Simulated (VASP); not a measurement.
# SrTiO3 (Pm-3m) in VASP: single point with LDA

Aim: the single point of SrTiO3 with LDA.

Everything below comes from runs of VASP 6.6.1. Logs are shortened: lines on timing, memory, paths and dates and some standing lists are left out, and cuts for length are marked.

### 1 The cell of the first run

It takes space group Pm-3m (No. 221, cubic). Conventional cell: a = 3.854 Å, b = 3.854 Å, c = 3.854 Å, α = 90.00°, β = 90.00°, γ = 90.00°. Within 3.6 Å of Sr (site symmetry m-3m) lie 12 O at 2.73 Å and 8 Ti at 3.34 Å. Within 2.6 Å of Ti (site symmetry m-3m) lie 6 O at 1.93 Å. O (site symmetry 4/mmm) has 2 Ti at 1.93 Å within 2.6 Å.

### 2 Single point, LDA

INCAR reads:

```
SYSTEM = SrTiO3
ALGO     = Normal         ! electronic algorithm
EDIFF    = 1E-6           ! SCF threshold, eV
ENCUT    = 1340           ! plane-wave cutoff, eV
GGA_COMPAT= .False.      
ISIF     = 2              ! what is computed and relaxed
ISMEAR   = 0              ! smearing method
LASPH    = .True.         ! aspherical terms in the spheres
LCHARG   = .False.        ! write CHGCAR
LREAL    = .False.        ! projectors in reciprocal space
LWAVE    = .False.        ! write WAVECAR
NBANDS   = 28             ! bands
NELM     = 120            ! most SCF steps
PREC     = Accurate       ! precision mode
SIGMA    = 0.02           ! smearing width, eV
```

KPOINTS reads:

```
k-points
0
Gamma
  8 8 8
  0 0 0
```

POSCAR reads:

```
SrTiO3
1.0
    3.8542178121      0.0000000000      0.0000000000
    0.0000000000      3.8542178121      0.0000000000
    0.0000000000      0.0000000000      3.8542178121
Sr Ti O
1 1 3
Direct
    0.5000000000      0.5000000000      0.5000000000
    0.0000000000      0.0000000000      0.0000000000
    0.5000000000      0.0000000000      0.0000000000
    0.0000000000      0.5000000000      0.0000000000
    0.0000000000      0.0000000000      0.5000000000
```

Potentials or basis: VASP PAW LDA potentials, release 64 (Sr_sv, Ti_sv, O_h).

The run is started by

```console
$ cat potpaw_LDA.64/Sr_sv/POTCAR potpaw_LDA.64/Ti_sv/POTCAR potpaw_LDA.64/O_h/POTCAR > POTCAR
$ mpirun -np 1 vasp_std > vasp.out
```

OUTCAR:

```text
SYSTEM = SrTiO3
   EDIFF = 1E-6
   ENCUT = 1340
   ISIF = 2
   ISMEAR = 0
   LASPH = .True.
   LREAL = .False.
   NELM = 120
   PREC = Accurate

 ion  position               nearest neighbor table
   1  0.500  0.500  0.500-   3 2.73   4 2.73   5 2.73   3 2.73   4 2.73   3 2.73   5 2.73   3 2.73
                             4 2.73   5 2.73   4 2.73   5 2.73   2 3.34   2 3.34   2 3.34   2 3.34
   2  0.000  0.000  0.000-   3 1.93   4 1.93   5 1.93   5 1.93   4 1.93   3 1.93   1 3.34   1 3.34
                             1 3.34   1 3.34   1 3.34   1 3.34   1 3.34   1 3.34
   3  0.500  0.000  0.000-   2 1.93   2 1.93   1 2.73   1 2.73   1 2.73   1 2.73
   4  0.000  0.500  0.000-   2 1.93   2 1.93   1 2.73   1 2.73   1 2.73   1 2.73
   5  0.000  0.000  0.500-   2 1.93   2 1.93   1 2.73   1 2.73   1 2.73   1 2.73

  LATTYP: Found a simple cubic cell.
 ALAT       =     3.8542178121

  Lattice vectors:

 A1 = (   3.8542178121,   0.0000000000,   0.0000000000)
 A2 = (   0.0000000000,   3.8542178121,   0.0000000000)
 A3 = (   0.0000000000,   0.0000000000,   3.8542178121)

Analysis of symmetry for initial positions (statically):
=====================================================================
 Subroutine PRICEL returns:
 Original cell was already a primitive cell.

 Routine SETGRP: Setting up the symmetry group for a
 simple cubic supercell.

 Subroutine GETGRP returns: Found 48 space group operations
 (whereof 48 operations were pure point group operations)
 out of a pool of 48 trial point group operations.

The static configuration has the point symmetry O_h .

Analysis of symmetry for dynamics (positions and initial velocities):
=====================================================================
 Subroutine PRICEL returns:
 Original cell was already a primitive cell.

 Routine SETGRP: Setting up the symmetry group for a
 simple cubic supercell.

 Subroutine GETGRP returns: Found 48 space group operations
 (whereof 48 operations were pure point group operations)
 out of a pool of 48 trial point group operations.

The dynamic configuration has the point symmetry O_h .

 Subroutine INISYM returns: Found 48 space group operations
 (whereof 48 operations are pure point group operations),
 and found     1 'primitive' translations

----------------------------------------------------------------------------------------

                                     Primitive cell

  volume of cell :      57.2544

  direct lattice vectors                    reciprocal lattice vectors
     3.854217812  0.000000000  0.000000000     0.259456016  0.000000000  0.000000000
     0.000000000  3.854217812  0.000000000     0.000000000  0.259456016  0.000000000
     0.000000000  0.000000000  3.854217812     0.000000000  0.000000000  0.259456016

  length of vectors
     3.854217812  3.854217812  3.854217812     0.259456016  0.259456016  0.259456016

  position of ions in fractional coordinates (direct lattice)
     0.500000000  0.500000000  0.500000000
     0.000000000  0.000000000  0.000000000
     0.500000000  0.000000000  0.000000000
     0.000000000  0.500000000  0.000000000
     0.000000000  0.000000000  0.500000000

  ion indices of the primitive-cell ions
   primitive index   ion index
                 1           1
                 2           2
                 3           3
                 4           4
                 5           5

----------------------------------------------------------------------------------------

 KPOINTS: k-points

Automatic generation of k-mesh.
 Grid dimensions read from file:
 generate k-points for:    8    8    8

 Generating k-lattice:

  Cartesian coordinates                     Fractional coordinates (reciprocal lattice)
     0.032432002  0.000000000  0.000000000     0.125000000  0.000000000  0.000000000
     0.000000000  0.032432002  0.000000000     0.000000000  0.125000000  0.000000000
     0.000000000  0.000000000  0.032432002     0.000000000  0.000000000  0.125000000

  Length of vectors
     0.032432002  0.032432002  0.032432002

  Shift w.r.t. Gamma in fractional coordinates (k-lattice)
     0.000000000  0.000000000  0.000000000

 Subroutine IBZKPT returns following result:
 ===========================================

 Found     35 irreducible k-points:

 Following reciprocal coordinates:
            Coordinates               Weight
  0.000000  0.000000  0.000000      1.000000
  0.125000  0.000000  0.000000      6.000000
  0.250000  0.000000  0.000000      6.000000
  0.375000  0.000000  0.000000      6.000000
  0.500000  0.000000  0.000000      3.000000
  0.125000  0.125000  0.000000     12.000000
[... 16 lines left out ...]
  0.375000  0.375000  0.125000     24.000000
  0.500000  0.375000  0.125000     24.000000
 [... further k-points ...]
   k-points           NKPTS =     35   k-points in BZ     NKDIM =     35   number of bands    NBANDS=     28
   number of dos      NEDOS =    301   number of ions     NIONS =      5
   total plane-waves  NPLWV = 110592
   dimension x,y,z NGX =    48 NGY =   48 NGZ =   48
   dimension x,y,z NGXF=    96 NGYF=   96 NGZF=   96
   ions per type =               1   1   3
   NGX,Y,Z   is equivalent  to a cutoff of  20.70, 20.70, 20.70 a.u.
   NGXF,Y,Z  is equivalent  to a cutoff of  41.41, 41.41, 41.41 a.u.
 SYSTEM =  SrTiO3
   PREC   = accura    normal or accurate (medium, high low for compatibility)
   ISTART =      0    job   : 0-new  1-cont  2-samecut
   ICHARG =      2    charge: 1-file 2-atom 10-const
   ISPIN  =      1    spin polarized calculation?
   LNONCOLLINEAR =      F non collinear calculations
   LSORBIT =      F    spin-orbit coupling
   LASPH  =      T    aspherical Exc in radial PAW
   ENCUT  = 1340.0 eV  98.49 Ry    9.92 a.u.  11.50 11.50 11.50*2*pi/ulx,y,z
   NELM   =    120;   NELMIN=  2; NELMDL= -5     # of ELM steps
   EDIFF  = 0.1E-05   stopping-criterion for ELM
   LREAL  =      F    real-space projection
   EDIFFG = 0.1E-04   stopping-criterion for IOM
   NSW    =      0    number of steps for IOM
   IBRION =     -1    ionic relax: 0-MD 1-quasi-New 2-CG
   NFREE  =      0    steps in history (QN), initial steepest desc. (CG)
   ISIF   =      2    stress and relaxation
   ISYM   =      2    0-nonsym 1-usesym 2-fastsym
   POTIM  = 0.5000    time-step for ionic-motion
   TEBEG  =    0.0;   TEEND  =   0.0 temperature during run
   PSTRESS=    0.0 pullay stress
   NELECT =      40.0000    total number of electrons
   NUPDOWN=      -1.0000    fix difference up-down
   EMIN   =  10.00;   EMAX   =-10.00  energy-range for DOS
   EFERMI =   0.00;   METHOD = LEGACY
   ISMEAR =     0;   SIGMA  =   0.02  broadening in eV -4-tet -1-fermi 0-gaus
   EFERMI_NEDOS =   21; number of points for ismear=-14 and -15
   IALGO  =     38    algorithm
   IMIX   =      4    mixing-type and parameters
     AMIX     =   0.40;   BMIX     =  1.00
     AMIX_MAG =   1.60;   BMIX_MAG =  1.00
  volume/ion in A,a.u.               =      11.45        77.27
  Fermi-wavevector in a.u.,A,eV,Ry     =   1.452642  2.745095 28.710586  2.110169
  Thomas-Fermi vector in A             =   2.570000
   LORBIT       =      0    0 simple, 1 ext, 2 COOP (PROOUT), +10 PAW based schemes
   GGA     = CA    functional components
   LHFCALC =     F    Hartree Fock is set to
   AEXX    =    0.0000 exact exchange contribution
   IVDW    =     0    specifies the selected vdW correction
   LEPSILON=     F    determine dielectric tensor
   LRPA    =     F    only Hartree local field effects (RPA)
 non-spin polarized calculation
 Gauss-broadening in eV      SIGMA  =   0.02
  energy-cutoff  :     1340.00
  volume of cell :       57.25
 maximum number of plane-waves:      6432
 NGX is ok and might be reduce to    48

 number of electron      40.0000004 magnetization

 Free energy of the ion-electron system (eV)
  ---------------------------------------------------
  ext. energy  EPLUGINS =         0.00000000
  ---------------------------------------------------
  free energy    TOTEN  =       -44.20541697 eV

  energy without entropy =      -44.20541697  energy(sigma->0) =      -44.20541697

 E-fermi :   4.7720     XC(G=0): -12.0064

 val. band max:        4.6132056732   @ k =   0.5000   0.5000   0.5000
 cond. band min:       6.4348820880   @ k =   0.0000   0.0000   0.0000
 fundamental gap:      1.8216764148
 Fermi energy:         4.7720288464

 k-point     1 :       0.0000    0.0000    0.0000
  band No.  band energies     occupation
      1     -50.9509      2.00000
      2     -27.7631      2.00000
      3     -27.6311      2.00000
      4     -27.6311      2.00000
      5     -27.6311      2.00000
      6     -12.6563      2.00000
[... 20 lines left out ...]
     27       9.8865      0.00000
     28      10.9661      0.00000

 k-point     2 :       0.1250    0.0000    0.0000
  band No.  band energies     occupation
      1     -50.9506      2.00000
      2     -27.7803      2.00000
      3     -27.6306      2.00000
      4     -27.6306      2.00000
      5     -27.6222      2.00000
      6     -12.6705      2.00000
[... 20 lines left out ...]
     27      10.1766      0.00000
     28      11.3473      0.00000

 k-point     3 :       0.2500    0.0000    0.0000
  band No.  band energies     occupation
      1     -50.9499      2.00000
      2     -27.8180      2.00000
      3     -27.6292      2.00000
      4     -27.6292      2.00000
      5     -27.6043      2.00000
      6     -12.7641      2.00000
[... 20 lines left out ...]
     27      10.9195      0.00000
     28      12.3740      0.00000

 k-point     4 :       0.3750    0.0000    0.0000
  band No.  band energies     occupation
      1     -50.9492      2.00000
      2     -27.8528      2.00000
      3     -27.6278      2.00000
      4     -27.6278      2.00000
      5     -27.5891      2.00000
      6     -12.8996      2.00000
[... 578 lines left out ...]
     27      12.8344      0.00000
     28      13.1830      0.00000

 k-point    23 :       0.3750    0.3750    0.1250
  band No.  band energies     occupation
      1     -50.9472      2.00000
      2     -27.7733      2.00000
      3     -27.7030      2.00000
      4     -27.6450      2.00000
      5     -27.6337      2.00000
      6     -12.2437      2.00000
[... 20 lines left out ...]
     27      12.9359      0.00000
     28      13.3874      0.00000

 k-point    24 :       0.5000    0.3750    0.1250
  band No.  band energies     occupation
      1     -50.9470      2.00000
      2     -27.7622      2.00000
      3     -27.7026      2.00000
      4     -27.6614      2.00000
      5     -27.6371      2.00000
      6     -12.1469      2.00000
[... 20 lines left out ...]
     27      13.1709      0.00000
     28      13.5078      0.00000

 [... further k-points ...]

------------------------ aborting loop because EDIFF is reached ----------------------------------------

  FORCE on cell =-STRESS in cart. coord.  units (eV):
  Direction    XX          YY          ZZ          XY          YZ          ZX
  --------------------------------------------------------------------------------------
  -------------------------------------------------------------------------------------
  Total        0.3165818      0.3165818      0.3165818      0.0000000      0.0000000     -0.0000000
  in kB        8.8590623      8.8590623      8.8590623      0.0000000      0.0000000     -0.0000000
  external PRESSURE =       8.8590623 kB  Pullay stress =       0.0000000 kB

 VOLUME and BASIS-vectors are now :
 -----------------------------------------------------------------------------
  energy-cutoff  :     1340.00
  volume of cell :       57.25
      direct lattice vectors                 reciprocal lattice vectors
     3.854217812  0.000000000  0.000000000     0.259456016  0.000000000  0.000000000
     0.000000000  3.854217812  0.000000000     0.000000000  0.259456016  0.000000000
     0.000000000  0.000000000  3.854217812     0.000000000  0.000000000  0.259456016

 POSITION                                       TOTAL-FORCE (eV/Angst)
 -----------------------------------------------------------------------------------
      1.92711      1.92711      1.92711         0.000000      0.000000      0.000000
      0.00000      0.00000      0.00000         0.000000      0.000000      0.000000
      1.92711      0.00000      0.00000         0.000000      0.000000      0.000000
      0.00000      1.92711      0.00000         0.000000      0.000000      0.000000
      0.00000      0.00000      1.92711         0.000000      0.000000      0.000000
 -----------------------------------------------------------------------------------
    total drift:                                0.000000     -0.000000      0.000000

  FREE ENERGIE OF THE ION-ELECTRON SYSTEM (eV)
  ---------------------------------------------------
  free  energy   TOTEN  =       -44.2054169691 eV

  energy  without entropy=      -44.2054169691  energy(sigma->0) =      -44.20541697
```

Wall time 4.1 min (1 thread of Intel Xeon Platinum 8259CL at 2.50GHz (Skylake/Cascade Lake), shared host); peak memory 0.43 GiB.

What came out:

```yaml
Free_energy: -44.2054 eV
Pressure: 0.9 GPa
Band_gap_on_the_k_mesh: 1.82 eV (least direct gap 2.15 eV)
```

A k mesh can miss the band edges. As with any semilocal functional, this LDA gap is likely too small.
